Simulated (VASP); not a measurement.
A run of VASP 6.6.1 is set up as follows.

The input POSCAR:

```
Co
1.0
    2.5070990100      0.0000000000      0.0000000000
   -1.2535495000      2.1712114300      0.0000000000
    0.0000000000      0.0000000000      4.0686000000
Co
2
Direct
    0.3333333300      0.6666666700      0.2500000000
    0.6666666700      0.3333333300      0.7500000000
```

INCAR.step1

```
SYSTEM = Co
  PREC = Accurate
  ENCUT = 520
  ISMEAR = -1
  SIGMA = 0.1
  LREAL = .FALSE.
  LASPH = .TRUE.
  NELM = 150
  ISPIN = 2
  MAGMOM = 0.775 0.775
  NUPDOWN = 1.55
  LMAXMIX = 4
  NBANDS = 20
  GGA = PE
  ALGO = Normal
  EDIFF = 1E-4
  LWAVE = .TRUE.
  LCHARG = .FALSE.
```

Contents of INCAR.step2:

```
SYSTEM = Co
  PREC = Accurate
  ENCUT = 520
  EDIFF = 1E-6
  ISMEAR = -1
  SIGMA = 0.1
  LREAL = .FALSE.
  LASPH = .TRUE.
  NELM = 150
  ALGO = Normal
  ISIF = 2
  LWAVE = .FALSE.
  LCHARG = .FALSE.
  ISPIN = 2
  MAGMOM = 0.775 0.775
  LORBIT = 11
  NUPDOWN = 1.55
  LMAXMIX = 4
  METAGGA = R2SCAN
  LMIXTAU = .TRUE.
  NBANDS = 20
  ISTART = 1
```

The input KPOINTS:

```
Automatic mesh
0
G
  13 13 7
  0 0 0
```

Potentials or basis: VASP PAW PBE potentials, release 64 (Co).

The run is started by

```bash
$ cat potpaw_PBE.64/Co/POTCAR > POTCAR
$ cp INCAR.step1 INCAR
$ mpirun -np 1 vasp_std > vasp.out
$ cp INCAR.step2 INCAR
$ mpirun -np 1 vasp_std > vasp.out
```

(1) Estimate the pressure.

## Answers

(1) -20.1 GPa.

Caveat: the cell stands under tension; the PAW data sets were made with another functional, which shifts forces and pressure a little; the total moment is fixed, so each spin has its own Fermi level and the state may be an excited one.

The r2SCAN single point behind this (2 atoms in its input) needed 3.3 min (wall time) on one MPI rank of AMD EPYC 7R13 (Zen 3). The host was shared with other jobs.
